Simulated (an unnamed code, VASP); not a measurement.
Two plane-wave programs on GaN

File INCAR:

```
PREC = Accurate
ENCUT = 520
EDIFF = 1E-6
ISMEAR = 0
SIGMA = 0.05
LREAL = False
LASPH = True
NELM = 80
ALGO = Normal
ISIF = 2
LWAVE = False
LCHARG = True
GGA = PE
LELF = True
LVHAR = True
NBANDS = 16
```

Contents of KPOINTS:

```
Automatic mesh
0
Gamma
  12 12 12
```

The input POSCAR:

```
GaN
1.0
    0.1182206876      2.3348585802      2.3348585802
    2.3348585802      0.1182206876      2.3348585802
    2.3348585802      2.3348585802      0.1182206876
Ga N
1 1
Direct
    0.0000000000      0.0000000000      0.0000000000
    0.7500000000      0.7500000000      0.7500000000
```

Input for the unnamed code:

```yaml
crystal:
  lattice:
    - [0.1182206876, 2.3348585802, 2.3348585802]
    - [2.3348585802, 0.1182206876, 2.3348585802]
    - [2.3348585802, 2.3348585802, 0.1182206876]
  atoms:
    - { symbol: Ga, position: [0.0, 0.0, 0.0] }
    - { symbol: "N", position: [0.75, 0.75, 0.75] }
basis:
  ecutwfc: 420
kpoints:
  mp_grid: { grid: [12, 12, 12] }
hamiltonian:
  xc: pbe
scf:
  occupations: { method: gaussian, width: 0.05 }
output:
  forces: true
  stress: true
  eigenvalues: true
```

Alike in both runs: task single point; functional PBE; k mesh 12 × 12 × 12; occupations gaussian, width 0.05 eV; no spin polarisation.

|  | VASP | unnamed code |
| --- | --- | --- |
| version | VASP 6.6.1 | unnamed code |
| potentials or method | VASP PAW PBE potentials, release 64 (Ga_d, N), cutoff 520 eV | scalar-relativistic, plane waves, PAW |
| valence electrons in the cell | 18 | 18 |

The unnamed code gave:

- gap on the k mesh at the Fermi level (eV): 1.28
- least direct gap on the mesh (eV): 1.28
- pressure (GPa): 1.5
- traceless stress, the component that is largest in VASP (GPa): -8.42
- rms of the force components (eV/Å): 0.240

**Question.** Estimate VASP's values.

**Answer.** gap on the k mesh at the Fermi level (eV): 1.29; least direct gap on the mesh (eV): 1.29; pressure (GPa): 1.6; traceless stress, the component that is largest in VASP (GPa): -8.42; rms of the force components (eV/Å): 0.234.

Atom by atom the forces differ by 0.006 eV/Å (rms over components).

Run times:

- unnamed code: 2.9 s of wall time on 1 thread of an Intel Xeon 6975P-C (Granite Rapids), started by `dft run input.yaml --threads 1 --pin off --max-ram 2560MiB --backend cpu --events-out ev --progress --plain --runs-dir out`.

Each time is that of a single run on a shared host, so it is rough. A time includes anything else that the run computed. The unnamed code was a development build.
